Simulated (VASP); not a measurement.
A run of VASP 6.6.1 is set up as follows.

INCAR

```
PREC = Accurate
ENCUT = 600
EDIFF = 1E-6
ISMEAR = 0
SIGMA = 0.01
LREAL = F
LASPH = T
NELM = 120
ALGO = Normal
ISIF = 2
LWAVE = F
LCHARG = F
GGA = PE
NBANDS = 15
GGA_COMPAT = F
```

The input KPOINTS:

```
regular mesh
0
Gamma
  8 8 8
```

File POSCAR:

```
SrO
1.0
    3.6728552423      0.0000000000      0.0000000000
    1.8364276212      3.1807859443      0.0000000000
    1.8364276212      1.0602619814      2.9988737476
Sr O
1 1
Direct
    0.5000000000      0.5000000000      0.5000000000
    0.0000000000      0.0000000000      0.0000000000
```

Potentials or basis: VASP PAW PBE potentials, release 64 (Sr_sv, O).

Command:

```console
$ cat potpaw_PBE.64/Sr_sv/POTCAR potpaw_PBE.64/O/POTCAR > POTCAR
$ mpirun -np 1 vasp_std > vasp.out
```

Q: Estimate the pressure.

A: 0.5 GPa.

Q: Estimate the band gap on the k mesh.

A: 3.28 eV (least direct gap 3.39 eV).

A k mesh can miss the band edges. A hybrid or GW would open this gap; PBE tends to underestimate it.

Cost: the PBE single point behind this (2 atoms in its input) took 9.6 s of wall time on one MPI rank of Intel Xeon 6975P-C (Granite Rapids). The host was shared with other jobs.
